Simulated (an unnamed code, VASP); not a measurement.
Ir in VASP and in the unnamed code

The input INCAR:

```
SYSTEM = Ir
  ALGO = Fast
  EDIFF = 1E-7
  ENCUT = 520
  GGA = CA
  ISIF = 2
  ISMEAR = 0
  LASPH = .True.
  LCHARG = .False.
  LREAL = .False.
  LWAVE = .False.
  NBANDS = 10
  NELM = 100
  PREC = Accurate
  SIGMA = 0.15
```

KPOINTS

```
k-points
0
Gamma
  22 22 22
  0 0 0
```

File POSCAR:

```
Ir
1.0
    0.0000000000      1.7935462743      2.0930685021
    1.7935462743      0.0000000000      2.0930685021
    1.7935462743      1.7935462743      0.0000000000
Ir
1
Direct
    0.0000000000      0.0000000000      0.0000000000
```

Input for the unnamed code:

```yaml
crystal:
  lattice:
    - [0.0, 1.7935462743, 2.0930685021]
    - [1.7935462743, 0.0, 2.0930685021]
    - [1.7935462743, 1.7935462743, 0.0]
  atoms:
    - { symbol: Ir, position: [0.0, 0.0, 0.0] }
basis:
  ecutwfc: 420
kpoints:
  mp_grid: { grid: [22, 22, 22] }
hamiltonian:
  xc: lda
scf:
  occupations: { method: gaussian, width: 0.15 }
output:
  forces: true
  stress: true
  eigenvalues: true
```

Alike in both runs: task single point; functional LDA; k mesh 22 × 22 × 22; occupations gaussian, width 0.15 eV; no spin polarisation.

```csv
,VASP,unnamed code
version,VASP 6.6.1,unnamed code
potentials or method,"VASP PAW LDA potentials, release 64 (Ir)","scalar-relativistic, plane waves, PAW"
plane-wave cutoff (eV),520,420
valence electrons in the cell,9,17
```

```tsv
	VASP	unnamed code	unnamed code less VASP
gap on the k mesh at the Fermi level (eV)	none	none	-
pressure (GPa)	21.8	18.8	-3.00
traceless stress, the component that is largest in VASP (GPa)	-42.52	-42.58	-0.061
```

LDA's correlation is that of Perdew and Zunger in VASP and of Perdew and Wang (1992) in the unnamed code. A gap of «none» marks a metal or a gap that the smearing closes. VASP's potentials hold 9 valence electrons a cell and the unnamed code's 17, so a difference there can come from the potentials and not from the codes.

Spin-orbit coupling is off throughout.

Time and hardware:

|  | VASP | unnamed code |
| --- | --- | --- |
| wall time | not given | 6.6 s |
| run on | 1 core | 1 thread |
| processor | Intel Xeon 6975P-C (Granite Rapids) | AMD EPYC 7R43 (Zen 3) |
| launch command | `mpirun -np 1 vasp_std > vasp.out` | `dft run input.yaml --threads 1 --pin off --max-ram 2048MiB --backend cpu --events-out ev --progress --plain --runs-dir out` |

Each run was timed once on a shared host, so it is rough. A run may also have computed things that aren't shown. The unnamed code was a development build. These times show the scale of the cost.
